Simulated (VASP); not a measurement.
# TeWO in VASP: settings compared

TeWO is run at these levels: PBE, LDA, r2SCAN; tasks: single point.

All numbers are computed with VASP 6.6.1; they aren't measurements. Logs are shortened: lines on timing, memory, paths and dates and some standing lists are left out, and cuts for length are marked.

## (1) The cell of the first run

The cell holds a slab with vacuum, 3 atoms: a = 3.173 Å, b = 3.173 Å, c = 30.645 Å, α = 90.00°, β = 90.00°, γ = 120.00°.

## (2) Single point, PBE

File INCAR:

```
SYSTEM = TeWO
ALGO = Normal
DIPOL = 0.5 0.5 0.294
EDIFF = 1E-6
ENCUT = 520
GGA = PE
IDIPOL = 3
ISIF = 2
ISMEAR = -1
LASPH = .TRUE.
LCHARG = .FALSE.
LDIPOL = .TRUE.
LREAL = .FALSE.
LWAVE = .FALSE.
NBANDS = 20
NELM = 100
PREC = Accurate
SIGMA = 0.02
```

File KPOINTS:

```
k-points
0
G
  12 12 1
  0 0 0
```

File POSCAR:

```
TeWO
1.0
    3.1729583639      0.0000000000      0.0000000000
   -1.5864791819      2.7478625483      0.0000000000
    0.0000000000      0.0000000000     30.6454919224
W O Te
1 1 1
Direct
    0.3333333333      0.6666666667      0.3033886538
    0.6666666667      0.3333333333      0.3381098199
    0.6666666667      0.3333333333      0.2395446523
```

Potentials or basis: VASP PAW PBE potentials, release 64 (W_sv, O, Te).

Command:

```sh
cat potpaw_PBE.64/W_sv/POTCAR potpaw_PBE.64/O/POTCAR potpaw_PBE.64/Te/POTCAR > POTCAR
mpirun -np 1 vasp_std > vasp.out
```

OUTCAR:

```text
SYSTEM = TeWO
   EDIFF = 1E-6
   ENCUT = 520
   GGA = PE
   ISIF = 2
   ISMEAR = -1
   LASPH = .TRUE.
   LREAL = .FALSE.
   NELM = 100
   PREC = Accurate

 ion  position               nearest neighbor table
   1  0.333  0.667  0.303-   2 2.12   2 2.12   2 2.12   3 2.68   3 2.68   3 2.68
   2  0.667  0.333  0.338-   1 2.12   1 2.12   1 2.12
   3  0.667  0.333  0.240-   1 2.68   1 2.68   1 2.68

  LATTYP: Found a hexagonal cell.
 ALAT       =     3.1729583639
 C/A-ratio  =     9.6583340869

  Lattice vectors:

 A1 = (   3.1729583639,   0.0000000000,   0.0000000000)
 A2 = (  -1.5864791819,   2.7478625483,   0.0000000000)
 A3 = (   0.0000000000,   0.0000000000,  30.6454919224)

Analysis of symmetry for initial positions (statically):
=====================================================================
 Subroutine PRICEL returns:
 Original cell was already a primitive cell.

 Routine SETGRP: Setting up the symmetry group for a
 hexagonal supercell.

 Subroutine GETGRP returns: Found  6 space group operations
 (whereof  6 operations were pure point group operations)
 out of a pool of 24 trial point group operations.

The static configuration has the point symmetry C_3v.

Analysis of symmetry for dynamics (positions and initial velocities):
=====================================================================
 Subroutine PRICEL returns:
 Original cell was already a primitive cell.

 Routine SETGRP: Setting up the symmetry group for a
 hexagonal supercell.

 Subroutine GETGRP returns: Found  6 space group operations
 (whereof  6 operations were pure point group operations)
 out of a pool of 24 trial point group operations.

The dynamic configuration has the point symmetry C_3v.

 Subroutine INISYM returns: Found  6 space group operations
 (whereof  6 operations are pure point group operations),
 and found     1 'primitive' translations

----------------------------------------------------------------------------------------

                                     Primitive cell

  volume of cell :     267.1936

  direct lattice vectors                    reciprocal lattice vectors
     3.172958364  0.000000000  0.000000000     0.315163291  0.181959611  0.000000000
    -1.586479182  2.747862548  0.000000000     0.000000000  0.363919222  0.000000000
     0.000000000  0.000000000 30.645491922     0.000000000  0.000000000  0.032631227

  length of vectors
     3.172958364  3.172958364 30.645491922     0.363919222  0.363919222  0.032631227

  position of ions in fractional coordinates (direct lattice)
     0.333333333  0.666666667  0.303388654
     0.666666667  0.333333333  0.338109820
     0.666666667  0.333333333  0.239544652

  ion indices of the primitive-cell ions
   primitive index   ion index
                 1           1
                 2           2
                 3           3

----------------------------------------------------------------------------------------

 KPOINTS: k-points

Automatic generation of k-mesh.
 Grid dimensions read from file:
 generate k-points for:   12   12    1

 Generating k-lattice:

  Cartesian coordinates                     Fractional coordinates (reciprocal lattice)
     0.026263608  0.015163301  0.000000000     0.083333333  0.000000000  0.000000000
     0.000000000  0.030326602  0.000000000     0.000000000  0.083333333  0.000000000
     0.000000000  0.000000000  0.032631227     0.000000000  0.000000000  1.000000000

  Length of vectors
     0.030326602  0.030326602  0.032631227

  Shift w.r.t. Gamma in fractional coordinates (k-lattice)
     0.000000000  0.000000000  0.000000000

 Subroutine IBZKPT returns following result:
 ===========================================

 Found     19 irreducible k-points:

 Following reciprocal coordinates:
            Coordinates               Weight
  0.000000  0.000000  0.000000      1.000000
  0.083333 -0.000000  0.000000      6.000000
  0.166667 -0.000000  0.000000      6.000000
  0.250000  0.000000  0.000000      6.000000
  0.333333 -0.000000  0.000000      6.000000
  0.416667  0.000000  0.000000      6.000000
[... 11 lines left out ...]
  0.333333  0.250000  0.000000     12.000000
  0.333333  0.333333  0.000000      2.000000
   k-points           NKPTS =     19   k-points in BZ     NKDIM =     19   number of bands    NBANDS=     20
   number of dos      NEDOS =    301   number of ions     NIONS =      3
   total plane-waves  NPLWV = 138240
   dimension x,y,z NGX =    24 NGY =   24 NGZ =  240
   dimension x,y,z NGXF=    48 NGYF=   48 NGZF=  480
   ions per type =               1   1   1
   NGX,Y,Z   is equivalent  to a cutoff of  12.57, 12.57, 13.02 a.u.
   NGXF,Y,Z  is equivalent  to a cutoff of  25.15, 25.15, 26.04 a.u.
 SYSTEM =  TeWO
   PREC   = accura    normal or accurate (medium, high low for compatibility)
   ISTART =      0    job   : 0-new  1-cont  2-samecut
   ICHARG =      2    charge: 1-file 2-atom 10-const
   ISPIN  =      1    spin polarized calculation?
   LNONCOLLINEAR =      F non collinear calculations
   LSORBIT =      F    spin-orbit coupling
   LASPH  =      T    aspherical Exc in radial PAW
   ENCUT  =  520.0 eV  38.22 Ry    6.18 a.u.   5.90  5.90 56.98*2*pi/ulx,y,z
   NELM   =    100;   NELMIN=  2; NELMDL= -5     # of ELM steps
   EDIFF  = 0.1E-05   stopping-criterion for ELM
   LREAL  =      F    real-space projection
   EDIFFG = 0.1E-04   stopping-criterion for IOM
   NSW    =      0    number of steps for IOM
   IBRION =     -1    ionic relax: 0-MD 1-quasi-New 2-CG
   NFREE  =      0    steps in history (QN), initial steepest desc. (CG)
   ISIF   =      2    stress and relaxation
   ISYM   =      2    0-nonsym 1-usesym 2-fastsym
   POTIM  = 0.5000    time-step for ionic-motion
   TEBEG  =    0.0;   TEEND  =   0.0 temperature during run
   PSTRESS=    0.0 pullay stress
   NELECT =      26.0000    total number of electrons
   NUPDOWN=      -1.0000    fix difference up-down
   EMIN   =  10.00;   EMAX   =-10.00  energy-range for DOS
   EFERMI =   0.00;   METHOD = LEGACY
   ISMEAR =    -1;   SIGMA  =   0.02  broadening in eV -4-tet -1-fermi 0-gaus
   EFERMI_NEDOS =   21; number of points for ismear=-14 and -15
   IALGO  =     38    algorithm
   IMIX   =      4    mixing-type and parameters
     AMIX     =   0.40;   BMIX     =  1.00
     AMIX_MAG =   1.60;   BMIX_MAG =  1.00
  volume/ion in A,a.u.               =      89.06       601.04
  Fermi-wavevector in a.u.,A,eV,Ry     =   0.752992  1.422949  7.714471  0.566998
  Thomas-Fermi vector in A             =   1.850330
   LORBIT       =      0    0 simple, 1 ext, 2 COOP (PROOUT), +10 PAW based schemes
   GGA     = PE    functional components
   LHFCALC =     F    Hartree Fock is set to
   AEXX    =    0.0000 exact exchange contribution
   IVDW    =     0    specifies the selected vdW correction
   LEPSILON=     F    determine dielectric tensor
   LRPA    =     F    only Hartree local field effects (RPA)
 non-spin polarized calculation
  energy-cutoff  :      520.00
  volume of cell :      267.19
 maximum number of plane-waves:      7230
 NGX is ok and might be reduce to    24
   NGX = 11   NGY = 11   NGZ =113

 number of electron      25.9999997 magnetization

 dipolmoment           0.000000      0.000000      0.118821 electrons x Angstroem

 Free energy of the ion-electron system (eV)
  ---------------------------------------------------
  ext. energy  EPLUGINS =         0.00000000
  ---------------------------------------------------
  free energy    TOTEN  =       -22.86168996 eV

  energy without entropy =      -22.86168996  energy(sigma->0) =      -22.86168996

 E-fermi :  -1.6706     XC(G=0):  -2.5300

 val. band max:       -2.0120569272   @ k =   0.0000   0.0000   0.0000
 cond. band min:      -1.2780937031   @ k =   0.4167   0.0000   0.0000
 fundamental gap:      0.7339632241
 Fermi energy:        -1.6705874535

 k-point     1 :       0.0000    0.0000    0.0000
  band No.  band energies     occupation
      1     -77.0682      2.00000
      2     -41.3890      2.00000
      3     -41.0647      2.00000
      4     -41.0647      2.00000
      5     -21.4447      2.00000
      6     -16.7954      2.00000
[... 12 lines left out ...]
     19       2.0013      0.00000
     20       2.0013      0.00000

 k-point     2 :       0.0833   -0.0000    0.0000
  band No.  band energies     occupation
      1     -77.0670      2.00000
      2     -41.3846      2.00000
      3     -41.0891      2.00000
      4     -41.0701      2.00000
      5     -21.4086      2.00000
      6     -16.6810      2.00000
[... 12 lines left out ...]
     19       1.8491      0.00000
     20       1.9478      0.00000

 k-point     3 :       0.1667   -0.0000    0.0000
  band No.  band energies     occupation
      1     -77.0638      2.00000
      2     -41.3725      2.00000
      3     -41.1550      2.00000
      4     -41.0849      2.00000
      5     -21.3152      2.00000
      6     -16.3369      2.00000
[... 12 lines left out ...]
     19       2.0412      0.00000
     20       2.4930      0.00000

 k-point     4 :       0.2500    0.0000    0.0000
  band No.  band energies     occupation
      1     -77.0595      2.00000
      2     -41.3562      2.00000
      3     -41.2437      2.00000
      4     -41.1049      2.00000
      5     -21.2001      2.00000
      6     -15.7684      2.00000
[... 12 lines left out ...]
     19       2.7344      0.00000
     20       3.2312      0.00000

 k-point     5 :       0.3333   -0.0000    0.0000
  band No.  band energies     occupation
      1     -77.0551      2.00000
      2     -41.3447      2.00000
      3     -41.3262      2.00000
      4     -41.1250      2.00000
      5     -21.0990      2.00000
      6     -15.0124      2.00000
[... 12 lines left out ...]
     19       3.6751      0.00000
     20       3.9689      0.00000

 k-point     6 :       0.4167    0.0000    0.0000
  band No.  band energies     occupation
      1     -77.0519      2.00000
      2     -41.3963      2.00000
      3     -41.3255      2.00000
      4     -41.1395      2.00000
      5     -21.0337      2.00000
      6     -14.2099      2.00000
[... 12 lines left out ...]
     19       3.4665      0.00000
     20       4.4713      0.00000

 k-point     7 :       0.5000    0.0000    0.0000
  band No.  band energies     occupation
      1     -77.0508      2.00000
      2     -41.4190      2.00000
      3     -41.3213      2.00000
      4     -41.1449      2.00000
      5     -21.0116      2.00000
      6     -13.7948      2.00000
[... 12 lines left out ...]
     19       3.8305      0.00000
     20       4.8790      0.00000
[... 162 lines left out ...]
 k-point    15 :       0.3333    0.1667    0.0000
  band No.  band energies     occupation
      1     -77.0508      2.00000
      2     -41.3756      2.00000
      3     -41.3211      2.00000
      4     -41.1903      2.00000
      5     -21.0048      2.00000
      6     -13.9352      2.00000
[... 12 lines left out ...]
     19       4.2806      0.00000
     20       5.3626      0.00000

 k-point    16 :       0.4167    0.1667    0.0000
  band No.  band energies     occupation
      1     -77.0497      2.00000
      2     -41.3906      2.00000
      3     -41.3175      2.00000
      4     -41.1997      2.00000
      5     -20.9853      2.00000
      6     -13.5534      2.00000
[... 12 lines left out ...]
     19       5.4326      0.00000
     20       5.6959      0.00000

 k-point    17 :       0.2500    0.2500    0.0000
  band No.  band energies     occupation
      1     -77.0508      2.00000
      2     -41.3555      2.00000
      3     -41.3208      2.00000
      4     -41.2114      2.00000
      5     -21.0025      2.00000
      6     -13.9773      2.00000
[... 12 lines left out ...]
     19       4.0633      0.00000
     20       5.2381      0.00000

 k-point    18 :       0.3333    0.2500    0.0000
  band No.  band energies     occupation
      1     -77.0492      2.00000
      2     -41.3600      2.00000
      3     -41.3153      2.00000
      4     -41.2458      2.00000
      5     -20.9702      2.00000
      6     -13.4151      2.00000
[... 12 lines left out ...]
     19       5.1481      0.00000
     20       6.0316      0.00000

 k-point    19 :       0.3333    0.3333    0.0000
  band No.  band energies     occupation
      1     -77.0486      2.00000
      2     -41.3372      2.00000
      3     -41.3132      2.00000
      4     -41.2831      2.00000
      5     -20.9576      2.00000
      6     -13.1997      2.00000
[... 12 lines left out ...]
     19       5.2316      0.00000
     20       6.9292      0.00000

------------------------ aborting loop because EDIFF is reached ----------------------------------------

 vacuum level on the upper side and lower side of the slab       (xc-potential included)         1.205        -1.220

  FORCE on cell =-STRESS in cart. coord.  units (eV):
  Direction    XX          YY          ZZ          XY          YZ          ZX
  --------------------------------------------------------------------------------------
  -------------------------------------------------------------------------------------
  Total        1.0808053      1.0808053      1.1436355      0.0000000     -0.0000000      0.0000000
  in kB        6.4808517      6.4808517      6.8576016      0.0000000     -0.0000000      0.0000000
  external PRESSURE =       6.6064350 kB  Pullay stress =       0.0000000 kB

 VOLUME and BASIS-vectors are now :
 -----------------------------------------------------------------------------
  energy-cutoff  :      520.00
  volume of cell :      267.19
      direct lattice vectors                 reciprocal lattice vectors
     3.172958364  0.000000000  0.000000000     0.315163291  0.181959611  0.000000000
    -1.586479182  2.747862548  0.000000000     0.000000000  0.363919222  0.000000000
     0.000000000  0.000000000 30.645491922     0.000000000  0.000000000  0.032631227

 POSITION                                       TOTAL-FORCE (eV/Angst)
 -----------------------------------------------------------------------------------
     -0.00000      1.83191      9.29749         0.000000     -0.000000      0.045381
      1.58648      0.91595     10.36154        -0.000000     -0.000000      0.359258
      1.58648      0.91595      7.34096        -0.000000      0.000000     -0.404639
 -----------------------------------------------------------------------------------
    total drift:                               -0.000000     -0.000000     -0.000849

  FREE ENERGIE OF THE ION-ELECTRON SYSTEM (eV)
  ---------------------------------------------------
  free  energy   TOTEN  =       -22.8616899566 eV

  energy  without entropy=      -22.8616899561  energy(sigma->0) =      -22.86168996

 vacuum level on the upper side and lower side of the slab         3.803         1.337
```

Run time: 84 s. Hardware: 1 thread of Intel Xeon 6975P-C (Granite Rapids), shared host; peak memory 0.43 GiB.

What came out:

| Quantity | Value |
| --- | --- |
| Free energy | -22.8617 eV |
| Largest force | 0.405 eV/Å |
| Band gap on the k mesh | 0.73 eV (least direct gap 1.69 eV) |

Forces in eV/Å, atoms in the order of the input:
```
W    0.000  0.000  0.045
O    0.000  0.000  0.359
Te   0.000  0.000 -0.405
```

Caveat: spin-orbit coupling is left out, which moves the levels of the heavy elements.

(Part 1 of 2 ends here.)
